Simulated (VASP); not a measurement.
A run of VASP 6.6.1 is set up as follows.

File INCAR:

```
SYSTEM = CuI
PREC     = Accurate       ! precision mode
ENCUT    = 600            ! plane-wave cutoff, eV
EDIFF    = 1E-8           ! SCF threshold, eV
ISMEAR   = -1             ! smearing method
SIGMA    = 0.05           ! smearing width, eV
LREAL    = .FALSE.        ! projectors in reciprocal space
LASPH    = .TRUE.         ! aspherical terms in the spheres
NELM     = 60             ! most SCF steps
ALGO     = Normal         ! electronic algorithm
ISIF     = 3              ! what is computed and relaxed
LWAVE    = .FALSE.        ! write WAVECAR
LCHARG   = .FALSE.        ! write CHGCAR
GGA      = PS             ! functional
NBANDS   = 16             ! bands
IBRION   = 6              ! ionic algorithm
NFREE    = 2            
POTIM    = 0.015          ! step
NSW      = 1              ! ionic steps
```

Contents of KPOINTS:

```
Automatic mesh
0
G
  6 6 6
  0 0 0
```

POSCAR

```
CuI
1.0
    0.0000000000      3.0315000000      3.0315000000
    3.0315000000      0.0000000000      3.0315000000
    3.0315000000      3.0315000000      0.0000000000
I Cu
1 1
Direct
    0.0000000000      0.0000000000      0.0000000000
    0.7500000000      0.7500000000      0.7500000000
```

Potentials or basis: VASP PAW PBE potentials, release 64 (I, Cu).

Run with:

```sh
$ cat potpaw_PBE.64/I/POTCAR potpaw_PBE.64/Cu/POTCAR > POTCAR
$ mpirun -np 1 vasp_std > vasp.out
```

(1) Predict the elastic constants C11, C12, C44.

(2) Predict the Voigt bulk modulus.

(3) Estimate the highest phonon frequency at Γ, LO-TO splitting left out.

Answers

(1) 49, 29, 23 GPa.

(2) 35 GPa.

(3) 121 cm⁻¹.

Note on the elastic constants: the cell is under a tension of 2.5 GPa (a pressure of −2.5 GPa), the mean of the first three numbers on OUTCAR's first "in kB" line. VASP's IBRION = 6 tables leave the pressure out of the nine constants of the upper-left block (C11, C12, …, C33). This is a convention, and it matters only for a stressed cell: the moduli and the test of stability need the slopes of stress against strain, which include it. So 2.5 GPa was taken from those nine, and the others, such as C44, are unchanged. That makes C11 49 GPa in place of 51, and the Voigt bulk modulus 35 GPa in place of 38.

Caveat: the cell is under stress, which shifts elastic constants; the PAW data sets were made with another functional, which shifts forces and pressure a little.

The PBEsol elastic-constant run behind this (2 atoms in its input) took 16 min of wall time on one MPI rank of Intel Xeon 8259CL. The host was shared with other jobs, which can slow a run.
